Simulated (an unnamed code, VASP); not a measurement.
## KF: VASP beside the unnamed code

The input INCAR:

```
ALGO     = Normal         # electronic algorithm
EDIFF    = 1E-6           # SCF threshold, eV
ENCUT    = 600            # plane-wave cutoff, eV
GGA      = PE             # functional
GGA_COMPAT= False        
ISIF     = 2              # what is computed and relaxed
ISMEAR   = 0              # smearing method
LASPH    = True           # aspherical terms in the spheres
LCHARG   = True           # write CHGCAR
LELF     = True           # ELF
LREAL    = False          # projectors in reciprocal space
LVHAR    = True         
LWAVE    = False          # write WAVECAR
NBANDS   = 15             # bands
NELM     = 120            # most SCF steps
PREC     = Accurate       # precision mode
SIGMA    = 0.1            # smearing width, eV
```

Contents of KPOINTS:

```
k-points
0
Gamma
  8 8 8
```

POSCAR

```
KF
1.0
    0.0000000000      2.7810011942      2.7810011942
    2.7810011942      0.0000000000      2.7810011942
    2.7810011942      2.7810011942      0.0000000000
K F
1 1
Direct
    0.0000000000      0.0000000000      0.0000000000
    0.5000000000      0.5000000000      0.5000000000
```

Input for the unnamed code:

```yaml
crystal:
  lattice:
    - [0.0, 2.7810011942, 2.7810011942]
    - [2.7810011942, 0.0, 2.7810011942]
    - [2.7810011942, 2.7810011942, 0.0]
  atoms:
    - { symbol: K, position: [0.0, 0.0, 0.0] }
    - { symbol: F, position: [0.5, 0.5, 0.5] }
basis:
  ecutwfc: 420
kpoints:
  mp_grid: { grid: [8, 8, 8] }
hamiltonian:
  xc: pbe
scf:
  occupations: { method: gaussian, width: 0.1 }
  convergence: { dr2_threshold: "1e-9 eV" }
  self_checks: high
output:
  forces: true
  stress: true
  eigenvalues: true
```

Alike in both runs: task single point; functional PBE; k mesh 8 × 8 × 8; occupations gaussian, width 0.1 eV; no spin polarisation.

```csv
,VASP,unnamed code
version,VASP 6.6.1,unnamed code
potentials or method,"VASP PAW PBE potentials, release 64 (K_sv, F)","scalar-relativistic, plane waves, PAW"
plane-wave cutoff (eV),600,420
valence electrons in the cell,16,16
```

```csv
,VASP,unnamed code,unnamed code less VASP
gap on the k mesh at the Fermi level (eV),5.58,5.59,+0.012
least direct gap on the mesh (eV),5.58,5.59,+0.012
pressure (GPa),-1.9,-1.9,+0.06
```

The unnamed code's warnings: stress scf threshold loose.

Cost of the runs:

|  | VASP | unnamed code |
| --- | --- | --- |
| wall time | not given | 2.4 s |
| run on | 1 core | 1 thread |
| processor | Intel Xeon 8259CL | Arm Neoverse N1 |
| launch command | `mpirun -np 1 vasp_std > vasp.out` | `dft run input.yaml --threads 1 --pin off --max-ram 2048MiB --backend cpu --events-out ev --progress --plain --runs-dir out` |

Each run was timed once on a shared host, so it is rough. A time includes anything else that the run computed. The unnamed code was a development build. These times show the scale of the cost.
